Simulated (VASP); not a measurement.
# AgI (P6_3mc) in VASP: relaxation of cell and atoms with r2SCAN

Aim: the relaxation of cell and atoms of AgI with r2SCAN.

Program: VASP 6.6.1. These are calculated values, not measurements. Logs are shortened: lines on timing, memory, paths and dates and some standing lists are left out, and cuts for length are marked.

### 1 The cell of the first run

Symmetry: P6_3mc, No. 186, hexagonal system. Conventional cell: a = 4.649 Å, b = 4.649 Å, c = 7.599 Å, α = 90.00°, β = 90.00°, γ = 120.00°. Within 3.8 Å of Ag (site symmetry 3m) lie 4 I at 2.85 Å. Within 3.8 Å of I (site symmetry 3m) lie 4 Ag at 2.85 Å.

### 2 Relaxation of cell and atoms, r2SCAN, target pressure 4 GPa, at which the enthalpy is minimised

Input file POSCAR:

```
AgI
1.0
    4.6494879725      0.0000000000      0.0000000000
   -2.3247439863      4.0265746988      0.0000000000
    0.0000000000      0.0000000000      7.5985383351
Ag I
2 2
Direct
    0.6666666667      0.3333333333      0.6275184234
    0.3333333333      0.6666666667      0.1275184234
    0.6666666667      0.3333333333      0.0024815766
    0.3333333333      0.6666666667      0.5024815766
```

Input file INCAR.step1:

```
  ALGO = Normal
  EDIFF = 1E-5
  EDIFFG = -0.005
  ENCUT = 550
  GGA = PE
  GGA_COMPAT = F
  IBRION = 2
  ISIF = 3
  ISMEAR = 0
  LASPH = T
  LCHARG = F
  LREAL = F
  LWAVE = T
  NELM = 120
  NELMIN = 4
  NSW = 100
  PREC = Accurate
  SIGMA = 0.01
```

Input file INCAR.step2:

```
  ALGO = Normal
  EDIFF = 1E-7
  EDIFFG = -0.002
  ENCUT = 550
  GGA_COMPAT = F
  IBRION = 2
  ISIF = 3
  ISMEAR = 0
  ISTART = 1
  LASPH = T
  LCHARG = F
  LMIXTAU = T
  LREAL = F
  LWAVE = F
  METAGGA = R2SCAN
  NELM = 120
  NELMIN = 4
  NSW = 100
  PREC = Accurate
  PSTRESS = 40.0
  SIGMA = 0.01
```

Input file KPOINTS:

```
k-points
0
Gamma
  6 6 4
```

Potentials or basis: VASP PAW PBE potentials, release 64 (Ag, I).

Command:

```sh
$ cat potpaw_PBE.64/Ag/POTCAR potpaw_PBE.64/I/POTCAR > POTCAR
$ cp INCAR.step1 INCAR
$ mpirun -np 1 vasp_std > vasp.out
$ cp INCAR.step2 INCAR
$ mpirun -np 1 vasp_std > vasp.out
```

OUTCAR:

```text
EDIFF = 1E-7
   EDIFFG = -0.002
   ENCUT = 550
   IBRION = 2
   ISIF = 3
   ISMEAR = 0
   ISTART = 1
   LASPH = T
   LREAL = F
   METAGGA = R2SCAN
   NELM = 120
   NELMIN = 4
   NSW = 100
   PREC = Accurate
   PSTRESS = 40.0

 ion  position               nearest neighbor table
   1  0.667  0.333  0.628-   4 2.85   4 2.85   4 2.85   3 2.85
   2  0.333  0.667  0.128-   3 2.85   3 2.85   3 2.85   4 2.85
   3  0.667  0.333  0.002-   2 2.85   2 2.85   2 2.85   1 2.85
   4  0.333  0.667  0.502-   1 2.85   1 2.85   1 2.85   2 2.85

  LATTYP: Found a hexagonal cell.
 ALAT       =     4.6494879725
 C/A-ratio  =     1.6342742212

  Lattice vectors:

 A1 = (   4.6494879725,   0.0000000000,   0.0000000000)
 A2 = (  -2.3247439863,   4.0265746988,   0.0000000000)
 A3 = (   0.0000000000,   0.0000000000,   7.5985383351)

Analysis of symmetry for initial positions (statically):
=====================================================================
 Subroutine PRICEL returns:
 Original cell was already a primitive cell.

 Routine SETGRP: Setting up the symmetry group for a
 hexagonal supercell.

 Subroutine GETGRP returns: Found 12 space group operations
 (whereof  6 operations were pure point group operations)
 out of a pool of 24 trial point group operations.

The static configuration has the point symmetry C_3v.
 The point group associated with its full space group is C_6v.

Analysis of symmetry for dynamics (positions and initial velocities):
=====================================================================
 Subroutine PRICEL returns:
 Original cell was already a primitive cell.

 Routine SETGRP: Setting up the symmetry group for a
 hexagonal supercell.

 Subroutine GETGRP returns: Found 12 space group operations
 (whereof  6 operations were pure point group operations)
 out of a pool of 24 trial point group operations.

The dynamic configuration has the point symmetry C_3v.
 The point group associated with its full space group is C_6v.

 Subroutine INISYM returns: Found 12 space group operations
 (whereof  6 operations are pure point group operations),
 and found     1 'primitive' translations

----------------------------------------------------------------------------------------

                                     Primitive cell

  volume of cell :     142.2561

  direct lattice vectors                    reciprocal lattice vectors
     4.649487973  0.000000000  0.000000000     0.215077446  0.124175022  0.000000000
    -2.324743986  4.026574699  0.000000000     0.000000000  0.248350043  0.000000000
     0.000000000  0.000000000  7.598538335     0.000000000  0.000000000  0.131604258

  length of vectors
     4.649487973  4.649487973  7.598538335     0.248350043  0.248350043  0.131604258

  position of ions in fractional coordinates (direct lattice)
     0.666666667  0.333333333  0.627518423
     0.333333333  0.666666667  0.127518423
     0.666666667  0.333333333  0.002481577
     0.333333333  0.666666667  0.502481577

  ion indices of the primitive-cell ions
   primitive index   ion index
                 1           1
                 2           2
                 3           3
                 4           4

----------------------------------------------------------------------------------------

 KPOINTS: k-points

Automatic generation of k-mesh.
 Grid dimensions read from file:
 generate k-points for:    6    6    4

 Generating k-lattice:

  Cartesian coordinates                     Fractional coordinates (reciprocal lattice)
     0.035846241  0.020695837  0.000000000     0.166666667  0.000000000  0.000000000
     0.000000000  0.041391674  0.000000000     0.000000000  0.166666667  0.000000000
     0.000000000  0.000000000  0.032901065     0.000000000  0.000000000  0.250000000

  Length of vectors
     0.041391674  0.041391674  0.032901065

  Shift w.r.t. Gamma in fractional coordinates (k-lattice)
     0.000000000  0.000000000  0.000000000

 Subroutine IBZKPT returns following result:
 ===========================================

 Found     21 irreducible k-points:

 Following reciprocal coordinates:
            Coordinates               Weight
  0.000000  0.000000  0.000000      1.000000
  0.166667  0.000000  0.000000      6.000000
  0.333333  0.000000  0.000000      6.000000
  0.500000  0.000000  0.000000      3.000000
  0.166667  0.166667  0.000000      6.000000
  0.333333  0.166667  0.000000     12.000000
[... 13 lines left out ...]
  0.333333  0.166667  0.500000     12.000000
  0.333333  0.333333  0.500000      2.000000
   k-points           NKPTS =     21   k-points in BZ     NKDIM =     21   number of bands    NBANDS=     22
   number of dos      NEDOS =    301   number of ions     NIONS =      4
   total plane-waves  NPLWV =  77760
   dimension x,y,z NGX =    36 NGY =   36 NGZ =   60
   dimension x,y,z NGXF=    72 NGYF=   72 NGZF=  120
   ions per type =               2   2
   NGX,Y,Z   is equivalent  to a cutoff of  12.87, 12.87, 13.13 a.u.
   NGXF,Y,Z  is equivalent  to a cutoff of  25.74, 25.74, 26.25 a.u.
 SYSTEM =  unknown system
   PREC   = accura    normal or accurate (medium, high low for compatibility)
   ISTART =      1    job   : 0-new  1-cont  2-samecut
   ICHARG =      0    charge: 1-file 2-atom 10-const
   ISPIN  =      1    spin polarized calculation?
   LNONCOLLINEAR =      F non collinear calculations
   LSORBIT =      F    spin-orbit coupling
   LASPH  =      T    aspherical Exc in radial PAW
   ENCUT  =  550.0 eV  40.42 Ry    6.36 a.u.   8.89  8.89 14.53*2*pi/ulx,y,z
   NELM   =    120;   NELMIN=  4; NELMDL=  0     # of ELM steps
   EDIFF  = 0.1E-06   stopping-criterion for ELM
   LREAL  =      F    real-space projection
   EDIFFG = -.2E-02   stopping-criterion for IOM
   NSW    =    100    number of steps for IOM
   IBRION =      2    ionic relax: 0-MD 1-quasi-New 2-CG
   NFREE  =      1    steps in history (QN), initial steepest desc. (CG)
   ISIF   =      3    stress and relaxation
   ISYM   =      2    0-nonsym 1-usesym 2-fastsym
   POTIM  = 0.5000    time-step for ionic-motion
   TEBEG  =    0.0;   TEEND  =   0.0 temperature during run
   PSTRESS=   40.0 pullay stress
   NELECT =      36.0000    total number of electrons
   NUPDOWN=      -1.0000    fix difference up-down
   EMIN   =  10.00;   EMAX   =-10.00  energy-range for DOS
   EFERMI =   0.00;   METHOD = LEGACY
   ISMEAR =     0;   SIGMA  =   0.01  broadening in eV -4-tet -1-fermi 0-gaus
   EFERMI_NEDOS =   21; number of points for ismear=-14 and -15
   IALGO  =     38    algorithm
   IMIX   =      4    mixing-type and parameters
     AMIX     =   0.40;   BMIX     =  1.00
     AMIX_MAG =   1.60;   BMIX_MAG =  1.00
  volume/ion in A,a.u.               =      35.56       240.00
  Fermi-wavevector in a.u.,A,eV,Ry     =   1.035505  1.956820 14.589115  1.072270
  Thomas-Fermi vector in A             =   2.169851
   LORBIT       =      0    0 simple, 1 ext, 2 COOP (PROOUT), +10 PAW based schemes
   METAGGA = R2SCAN    functional components
   LHFCALC =     F    Hartree Fock is set to
   AEXX    =    0.0000 exact exchange contribution
   IVDW    =     0    specifies the selected vdW correction
   LEPSILON=     F    determine dielectric tensor
   LRPA    =     F    only Hartree local field effects (RPA)
 conjugate gradient relaxation of ions
 non-spin polarized calculation
 Gauss-broadening in eV      SIGMA  =   0.01
  energy-cutoff  :      550.00
  volume of cell :      142.26
 maximum number of plane-waves:      4182
 NGX is ok and might be reduce to    36

--------------------------------------- Ionic step        1  -------------------------------------------

 number of electron      36.0000007 magnetization

 Free energy of the ion-electron system (eV)
  ---------------------------------------------------
  ext. energy  EPLUGINS =         0.00000000
  ---------------------------------------------------
  free energy    TOTEN  =       -93.05242867 eV

  energy without entropy =      -93.05242867  energy(sigma->0) =      -93.05242867

------------------------ aborting loop because EDIFF is reached ----------------------------------------

  FORCE on cell =-STRESS in cart. coord.  units (eV):
  Direction    XX          YY          ZZ          XY          YZ          ZX
  --------------------------------------------------------------------------------------
  -------------------------------------------------------------------------------------
  Total       -0.0831556     -0.0831556     -0.0894403      0.0000000      0.0000000      0.0000000
  in kB       -0.9365507     -0.9365507     -1.0073326      0.0000000      0.0000000      0.0000000
  external PRESSURE =     -40.9601447 kB  Pullay stress =      40.0000000 kB
[... 99 lines left out ...]
  FREE ENERGIE OF THE ION-ELECTRON SYSTEM (eV)
  ---------------------------------------------------
  free  energy   TOTEN  =       -92.8956941818 eV

  energy  without entropy=      -92.8956941818  energy(sigma->0) =      -92.89569418

  enthalpy is  TOTEN    =       -89.7054793412 eV   P V=        3.1902148406

[... ionic steps 4 to 22 ...]

--------------------------------------- Ionic step       23  -------------------------------------------

 number of electron      35.9999997 magnetization

------------------------ aborting loop because EDIFF is reached ----------------------------------------

  FORCE on cell =-STRESS in cart. coord.  units (eV):
  Direction    XX          YY          ZZ          XY          YZ          ZX
  --------------------------------------------------------------------------------------
  -------------------------------------------------------------------------------------
  Total        3.1783247      3.1783247      3.1798509     -0.0000000      0.0000000      0.0000000
  in kB       39.8579694     39.8579694     39.8771084     -0.0000000      0.0000000      0.0000000
  external PRESSURE =      -0.1356509 kB  Pullay stress =      40.0000000 kB
[... 65 lines left out ...]
  enthalpy is  TOTEN    =       -89.7062732160 eV   P V=        3.1896939481

--------------------------------------- Ionic step       25  -------------------------------------------

 number of electron      35.9999996 magnetization

 Free energy of the ion-electron system (eV)
  ---------------------------------------------------
  ext. energy  EPLUGINS =         0.00000000
  ---------------------------------------------------
  free energy    TOTEN  =       -92.89518399 eV

  energy without entropy =      -92.89518399  energy(sigma->0) =      -92.89518399

 E-fermi :   3.8036     XC(G=0):  -9.2886

 val. band max:        3.7068507831   @ k =   0.0000   0.0000   0.0000
 cond. band min:       5.5358793478   @ k =   0.0000   0.0000   0.0000
 fundamental gap:      1.8290285646
 Fermi energy:         3.8035625393

 k-point     1 :       0.0000    0.0000    0.0000
  band No.  band energies     occupation
      1      -9.9396      2.00000
      2      -9.5811      2.00000
      3      -1.1287      2.00000
      4      -1.0707      2.00000
      5      -1.0498      2.00000
      6      -1.0498      2.00000
[... 545 lines left out ...]
  FREE ENERGIE OF THE ION-ELECTRON SYSTEM (eV)
  ---------------------------------------------------
  free  energy   TOTEN  =       -92.8951839899 eV

  energy  without entropy=      -92.8951839899  energy(sigma->0) =      -92.89518399

  enthalpy is  TOTEN    =       -89.7062753555 eV   P V=        3.1889086344

 reached required accuracy - stopping structural energy minimisation
```

It took 33 min on 1 thread of Intel Xeon 6975P-C (Granite Rapids), shared host; peak memory 0.35 GiB.

Results:

| Quantity | Value |
| --- | --- |
| Free energy | -92.8952 eV |
| Relaxed volume | 31.93 Å³/atom |
| Relaxed cell | a = 4.459 Å, b = 4.459 Å, c = 7.418 Å, α = 90.00°, β = 90.00°, γ = 120.00° |
| Space group after relaxing (to 0.1 Å) | P6_3mc (No. 186) |
| Energy change on relaxing (the run minimises the enthalpy) | +39.3 meV/atom |
| Ionic steps | 25 |
| Pressure after relaxing | 4.0 GPa |
| Band gap on the k mesh | 1.83 eV |

Step by step:
```csv
step,energy change (eV),largest force (eV/Å),pressure (GPa),volume (Å³)
1,0.0000,0.0003,-0.10,142.26
2,0.2576,0.0123,5.44,124.35
3,0.1567,0.0090,4.00,127.78
4,0.1498,0.0085,3.90,128.06
5,0.1500,0.0100,3.91,128.05
6,0.1506,0.0144,3.91,128.03
7,0.1523,0.0133,3.94,127.96
8,0.1540,0.0122,3.97,127.89
9,0.1574,0.0100,4.02,127.75
10,0.1569,0.0103,4.01,127.77
11,0.1569,0.0097,4.01,127.77
12,0.1567,0.0078,4.01,127.78
13,0.1563,0.0039,4.00,127.79
14,0.1556,0.0039,3.99,127.81
15,0.1544,0.0203,3.97,127.86
16,0.1550,0.0121,3.98,127.84
17,0.1550,0.0121,3.98,127.84
18,0.1550,0.0114,3.98,127.84
19,0.1551,0.0109,3.98,127.83
20,0.1553,0.0090,3.98,127.82
21,0.1557,0.0055,3.98,127.80
22,0.1568,0.0013,3.99,127.75
23,0.1565,0.0005,3.99,127.76
24,0.1565,0.0007,3.99,127.76
25,0.1572,0.0003,4.00,127.73
```

Final structure:
```
CELL_PARAMETERS angstrom
4.45894 0.00000 0.00000
-2.22947 3.86155 0.00000
0.00000 0.00000 7.41821
ATOMIC_POSITIONS crystal
Ag 0.66667 0.33333 0.63047
Ag 0.33333 0.66667 0.13047
I 0.66667 0.33333 0.99953
I 0.33333 0.66667 0.49953
```

Levels at points of the mesh, in eV from the valence-band top:
| k point | band 16 | band 17 | band 18 | band 19 | band 20 | band 21 |
| --- | --- | --- | --- | --- | --- | --- |
| (0.00, 0.00, 0.00) | -0.08 | 0.00 | 0.00 | 1.83 | 3.15 | 6.15 |
| (0.50, 0.00, 0.00) | -2.06 | -1.25 | -0.79 | 3.75 | 3.88 | 4.91 |
| (0.00, 0.00, 0.50) | -0.44 | -0.44 | -0.44 | 3.17 | 3.17 | 5.99 |
| (0.50, 0.00, 0.50) | -1.48 | -1.42 | -1.42 | 3.51 | 3.51 | 5.16 |

Caveat: the cell is relaxed towards a set pressure, so the run minimises the enthalpy, not the energy; the PAW data sets were made with another functional, which shifts forces and pressure a little; spin-orbit coupling is left out, which moves the levels of the heavy elements.
